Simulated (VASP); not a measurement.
# TaO3 in VASP: further runs

TaO3 is run at these levels: PBE+D3(BJ); tasks: single point.

Program: VASP 6.6.1. These are calculated values, not measurements. Logs are shortened: lines on timing, memory, paths and dates and some standing lists are left out, and cuts for length are marked.

## (1) The cell of the first run

The cell holds a slab with vacuum, 4 atoms: a = 3.029 Å, b = 3.029 Å, c = 19.254 Å, α = 90.00°, β = 90.00°, γ = 120.00°.

## (2) Single point, PBE+D3(BJ), collinear spin

Input file INCAR:

```
SYSTEM = TaO3
PREC = Accurate ; ENCUT = 520
EDIFF = 1E-6 ; ISMEAR = 0
SIGMA = 0.1 ; LREAL = .False.
LASPH = .True. ; NELM = 200
ALGO = Normal ; ISIF = 2
LWAVE = .False. ; LCHARG = .False.
ISPIN = 2 ; MAGMOM = 0 0 0 2
LORBIT = 11 ; LMAXMIX = 4
LDIPOL = .True. ; IDIPOL = 3
DIPOL = 0.5 0.5 0.305 ; GGA = PE
IVDW = 12 ; NBANDS = 26
GGA_COMPAT = .False. ; NELMDL = -8
```

Input file KPOINTS:

```
regular mesh
0
Gamma
  9 9 1
  0 0 0
```

Input file POSCAR:

```
TaO3
1.0
    3.0290624782      0.0000000000      0.0000000000
   -1.5145312391      2.6232450558      0.0000000000
    0.0000000000      0.0000000000     19.2535936247
Ta O
1 3
Direct
    0.0000000000      0.0000000000      0.2662773980
    0.3333333333      0.6666666667      0.3248013720
    0.6666666667      0.3333333333      0.2077534240
    0.7777777778      0.2222222222      0.4219260977
```

Potentials or basis: VASP PAW PBE potentials, release 64 (Ta_pv, O).

The run is started by

```sh
> cat potpaw_PBE.64/Ta_pv/POTCAR potpaw_PBE.64/O/POTCAR > POTCAR
> mpirun -np 1 vasp_std > vasp.out
```

OUTCAR:

```text
SYSTEM = TaO3
   PREC = Accurate
   ENCUT = 520
   EDIFF = 1E-6
   ISMEAR = 0
   LREAL = .False.
   LASPH = .True.
   NELM = 200
   ISIF = 2
   ISPIN = 2
   LORBIT = 11
   GGA = PE
   IVDW = 12
   NELMDL = -8
 IVDW          = 12

 ion  position               nearest neighbor table
   1  0.000  0.000  0.266-   3 2.08   2 2.08   3 2.08   2 2.08   3 2.08   2 2.08
   2  0.333  0.667  0.325-   1 2.08   1 2.08   1 2.08
   3  0.667  0.333  0.208-   1 2.08   1 2.08   1 2.08
   4  0.778  0.222  0.422-

  LATTYP: Found a hexagonal cell.
 ALAT       =     3.0290624782
 C/A-ratio  =     6.3562880473

  Lattice vectors:

 A1 = (   3.0290624782,   0.0000000000,   0.0000000000)
 A2 = (  -1.5145312391,   2.6232450558,   0.0000000000)
 A3 = (   0.0000000000,   0.0000000000,  19.2535936247)

Analysis of symmetry for initial positions (statically):
=====================================================================
 Subroutine PRICEL returns:
 Original cell was already a primitive cell.

 Routine SETGRP: Setting up the symmetry group for a
 hexagonal supercell.

 Subroutine GETGRP returns: Found  2 space group operations
 (whereof  2 operations were pure point group operations)
 out of a pool of 24 trial point group operations.

The static configuration has the point symmetry C_1h.

Analysis of symmetry for dynamics (positions and initial velocities):
=====================================================================
 Subroutine PRICEL returns:
 Original cell was already a primitive cell.

 Routine SETGRP: Setting up the symmetry group for a
 hexagonal supercell.

 Subroutine GETGRP returns: Found  2 space group operations
 (whereof  2 operations were pure point group operations)
 out of a pool of 24 trial point group operations.

The dynamic configuration has the point symmetry C_1h.

Analysis of structural, dynamic, and magnetic symmetry:
=====================================================================
 Subroutine PRICEL returns:
 Original cell was already a primitive cell.

 Routine SETGRP: Setting up the symmetry group for a
 hexagonal supercell.

 Subroutine GETGRP returns: Found  2 space group operations
 (whereof  2 operations were pure point group operations)
 out of a pool of 24 trial point group operations.

The overall configuration has the point symmetry C_1h.

 Subroutine INISYM returns: Found  2 space group operations
 (whereof  2 operations are pure point group operations),
 and found     1 'primitive' translations

----------------------------------------------------------------------------------------

                                     Primitive cell

  volume of cell :     152.9885

  direct lattice vectors                    reciprocal lattice vectors
     3.029062478  0.000000000  0.000000000     0.330135151  0.190603619  0.000000000
    -1.514531239  2.623245056  0.000000000     0.000000000  0.381207237  0.000000000
     0.000000000  0.000000000 19.253593625     0.000000000  0.000000000  0.051938356

  length of vectors
     3.029062478  3.029062478 19.253593625     0.381207237  0.381207237  0.051938356

  position of ions in fractional coordinates (direct lattice)
     0.000000000  0.000000000  0.266277398
     0.333333333  0.666666667  0.324801372
     0.666666667  0.333333333  0.207753424
     0.777777778  0.222222222  0.421926098

  ion indices of the primitive-cell ions
   primitive index   ion index
                 1           1
                 2           2
                 3           3
                 4           4

----------------------------------------------------------------------------------------

 KPOINTS: regular mesh

Automatic generation of k-mesh.
 Grid dimensions read from file:
 generate k-points for:    9    9    1

 Generating k-lattice:

  Cartesian coordinates                     Fractional coordinates (reciprocal lattice)
     0.036681683  0.021178180  0.000000000     0.111111111  0.000000000  0.000000000
     0.000000000  0.042356360  0.000000000     0.000000000  0.111111111  0.000000000
     0.000000000  0.000000000  0.051938356     0.000000000  0.000000000  1.000000000

  Length of vectors
     0.042356360  0.042356360  0.051938356

  Shift w.r.t. Gamma in fractional coordinates (k-lattice)
     0.000000000  0.000000000  0.000000000

 Subroutine IBZKPT returns following result:
 ===========================================

 Found     25 irreducible k-points:

 Following reciprocal coordinates:
            Coordinates               Weight
  0.000000  0.000000  0.000000      1.000000
  0.111111 -0.000000  0.000000      4.000000
 -0.111111  0.111111  0.000000      2.000000
  0.222222 -0.000000  0.000000      4.000000
 -0.222222  0.222222  0.000000      2.000000
  0.333333 -0.000000  0.000000      4.000000
[... 16 lines left out ...]
 -0.222222 -0.444444  0.000000      4.000000
  0.444444  0.333333  0.000000      4.000000
   k-points           NKPTS =     25   k-points in BZ     NKDIM =     25   number of bands    NBANDS=     26
   number of dos      NEDOS =    301   number of ions     NIONS =      4
   total plane-waves  NPLWV =  82944
   dimension x,y,z NGX =    24 NGY =   24 NGZ =  144
   dimension x,y,z NGXF=    48 NGYF=   48 NGZF=  288
   ions per type =               1   3
   NGX,Y,Z   is equivalent  to a cutoff of  13.17, 13.17, 12.43 a.u.
   NGXF,Y,Z  is equivalent  to a cutoff of  26.34, 26.34, 24.87 a.u.
 SYSTEM =  TaO3
   PREC   = accura    normal or accurate (medium, high low for compatibility)
   ISTART =      0    job   : 0-new  1-cont  2-samecut
   ICHARG =      2    charge: 1-file 2-atom 10-const
   ISPIN  =      2    spin polarized calculation?
   LNONCOLLINEAR =      F non collinear calculations
   LSORBIT =      F    spin-orbit coupling
   LASPH  =      T    aspherical Exc in radial PAW
   ENCUT  =  520.0 eV  38.22 Ry    6.18 a.u.   5.63  5.63 35.80*2*pi/ulx,y,z
   NELM   =    200;   NELMIN=  2; NELMDL= -8     # of ELM steps
   EDIFF  = 0.1E-05   stopping-criterion for ELM
   LREAL  =      F    real-space projection
   EDIFFG = 0.1E-04   stopping-criterion for IOM
   NSW    =      0    number of steps for IOM
   IBRION =     -1    ionic relax: 0-MD 1-quasi-New 2-CG
   NFREE  =      0    steps in history (QN), initial steepest desc. (CG)
   ISIF   =      2    stress and relaxation
   ISYM   =      2    0-nonsym 1-usesym 2-fastsym
   POTIM  = 0.5000    time-step for ionic-motion
   TEBEG  =    0.0;   TEEND  =   0.0 temperature during run
   PSTRESS=    0.0 pullay stress
   NELECT =      29.0000    total number of electrons
   NUPDOWN=      -1.0000    fix difference up-down
   EMIN   =  10.00;   EMAX   =-10.00  energy-range for DOS
   EFERMI =   0.00;   METHOD = LEGACY
   ISMEAR =     0;   SIGMA  =   0.10  broadening in eV -4-tet -1-fermi 0-gaus
   EFERMI_NEDOS =   21; number of points for ismear=-14 and -15
   IALGO  =     38    algorithm
   IMIX   =      4    mixing-type and parameters
     AMIX     =   0.40;   BMIX     =  1.00
     AMIX_MAG =   1.60;   BMIX_MAG =  1.00
  volume/ion in A,a.u.               =      38.25       258.10
  Fermi-wavevector in a.u.,A,eV,Ry     =   0.940419  1.777133 12.032817  0.884387
  Thomas-Fermi vector in A             =   2.067828
   LORBIT       =     11    0 simple, 1 ext, 2 COOP (PROOUT), +10 PAW based schemes
   GGA     = PE    functional components
   LHFCALC =     F    Hartree Fock is set to
   AEXX    =    0.0000 exact exchange contribution
   IVDW    =    12    specifies the selected vdW correction
   LEPSILON=     F    determine dielectric tensor
   LRPA    =     F    only Hartree local field effects (RPA)
 spin polarized calculation
 Gauss-broadening in eV      SIGMA  =   0.10
  energy-cutoff  :      520.00
  volume of cell :      152.99
 maximum number of plane-waves:      4199
   NGX = 11   NGY = 11   NGZ = 71

 dipolmoment           0.000000      0.000000     -0.010377 electrons x Angstroem

 number of electron      29.0000009 magnetization       1.7541695

 dipolmoment           0.000000      0.000000      0.102361 electrons x Angstroem

 Free energy of the ion-electron system (eV)
  ---------------------------------------------------
  ext. energy  EPLUGINS =         0.00000000
  ---------------------------------------------------
  free energy    TOTEN  =       -30.68756749 eV

  energy without entropy =      -30.67579878  energy(sigma->0) =      -30.68168313

 E-fermi :  -3.2419     XC(G=0):  -3.9702

 val. band max:       -3.2441346046   @ k =  -0.2222   0.2222   0.0000
 cond. band min:      -3.2412673090   @ k =   0.2222  -0.0000   0.0000
 fundamental gap:      0.0028672956
 Fermi energy:        -3.2418761431

 spin component 1

 k-point     1 :       0.0000    0.0000    0.0000
  band No.  band energies     occupation
      1     -39.7390      1.00000
      2     -39.4147      1.00000
      3     -39.3919      1.00000
      4     -24.3597      1.00000
      5     -22.6632      1.00000
      6     -21.2638      1.00000
[... 685 lines left out ...]
     25       8.4999      0.00000
     26       8.6583      0.00000

 [... further k-points ...]

 spin component 2

 k-point     1 :       0.0000    0.0000    0.0000
  band No.  band energies     occupation
      1     -39.7968      1.00000
      2     -39.4782      1.00000
      3     -39.4676      1.00000
      4     -24.3367      1.00000
      5     -22.5774      1.00000
      6     -18.2650      1.00000
[... 685 lines left out ...]
     25       8.4620      0.00000
     26       8.6552      0.00000

 [... further k-points ...]

------------------------ aborting loop because EDIFF is reached ----------------------------------------

 vacuum level on the upper side and lower side of the slab       (xc-potential included)         1.133        -1.134

 Edisp (eV)   -0.53969

 E8    (eV) :    -0.2288

  FORCE on cell =-STRESS in cart. coord.  units (eV):
  Direction    XX          YY          ZZ          XY          YZ          ZX
  --------------------------------------------------------------------------------------
  -------------------------------------------------------------------------------------
  Total      -0.27508     0.21382     0.16429     0.42339    -0.12810     0.22183
  in kB      -2.88076     2.23919     1.72050     4.43400    -1.34156     2.32313
  external pressure =        0.36 kB  Pullay stress =        0.00 kB

 VOLUME and BASIS-vectors are now :
 -----------------------------------------------------------------------------
  energy-cutoff  :      520.00
  volume of cell :      152.99
      direct lattice vectors                 reciprocal lattice vectors
     3.029062478  0.000000000  0.000000000     0.330135151  0.190603619  0.000000000
    -1.514531239  2.623245056  0.000000000     0.000000000  0.381207237  0.000000000
     0.000000000  0.000000000 19.253593625     0.000000000  0.000000000  0.051938356

 POSITION                                       TOTAL-FORCE (eV/Angst)
 -----------------------------------------------------------------------------------
      0.00000      0.00000      5.12680         0.222755     -0.128607      0.713578
     -0.00000      1.74883      6.25359        -0.262870      0.151768     -1.210032
      1.51453      0.87442      4.00000        -0.096374      0.055641     -0.027833
      2.01937      0.58294      8.12359         0.136489     -0.078802      0.524287
 -----------------------------------------------------------------------------------
    total drift:                               -0.000111      0.000064     -0.000918

  FREE ENERGIE OF THE ION-ELECTRON SYSTEM (eV)
  ---------------------------------------------------
  free  energy   TOTEN  =       -31.2272600806 eV

  energy  without entropy=      -31.2154913769  energy(sigma->0) =      -31.22137573

 vacuum level on the upper side and lower side of the slab         4.270         1.938

 total charge

# of ion       s       p       d       tot
------------------------------------------
    1        0.311   6.274   2.229   8.814
    2        1.586   3.424   0.000   5.010
    3        1.574   3.458   0.000   5.031
    4        1.627   2.946   0.000   4.573
--------------------------------------------------
tot          5.097  16.103   2.229  23.428

 magnetization (x)

# of ion       s       p       d       tot
------------------------------------------
    1       -0.001   0.000  -0.096  -0.097
    2        0.005   0.035   0.000   0.041
    3       -0.000  -0.010   0.000  -0.010
    4        0.015   1.490   0.000   1.505
--------------------------------------------------
tot          0.020   1.515  -0.096   1.439
```

It took 9.4 min on 1 thread of Oxide Virtual Turin-like, shared host; peak memory 0.4 GiB.

Results:

```
Free energy                                           : -31.2273 eV
Largest force                                         : 1.248 eV/Å
Net moment                                            : 1.75 μB per cell
Site moments                                          : Ta -0.10; O +0.04, -0.01, +1.50 μB
Valence electrons inside the program's atomic spheres : Ta 8.81; O 5.01, 5.03, 4.57
Dispersion energy per atom                            : -0.135 eV
```

Forces on the atoms (eV/Å):
```
Ta   0.223 -0.129  0.714
O   -0.263  0.152 -1.210
O   -0.096  0.056 -0.028
O    0.136 -0.079  0.524
```

Levels at points of the mesh, in eV from the Fermi level:
Spin up:
| k point | band 11 | band 12 | band 13 | band 14 | band 15 | band 16 | band 17 | band 18 | band 19 | band 20 |
| --- | --- | --- | --- | --- | --- | --- | --- | --- | --- | --- |
| (0.00, 0.00, 0.00) | -3.99 | -3.93 | -3.00 | -2.15 | -1.56 | 0.29 | 0.30 | 1.77 | 3.33 | 5.18 |
Spin down:
```csv
k point,band 11,band 12,band 13,band 14,band 15,band 16,band 17,band 18
"(0.00, 0.00, 0.00)",-3.93,-3.92,-0.08,0.16,0.24,0.94,1.14,1.71
```

Caveat: spin-orbit coupling is left out, which moves the levels of the heavy elements.

(Continued in part 2 of 2.)
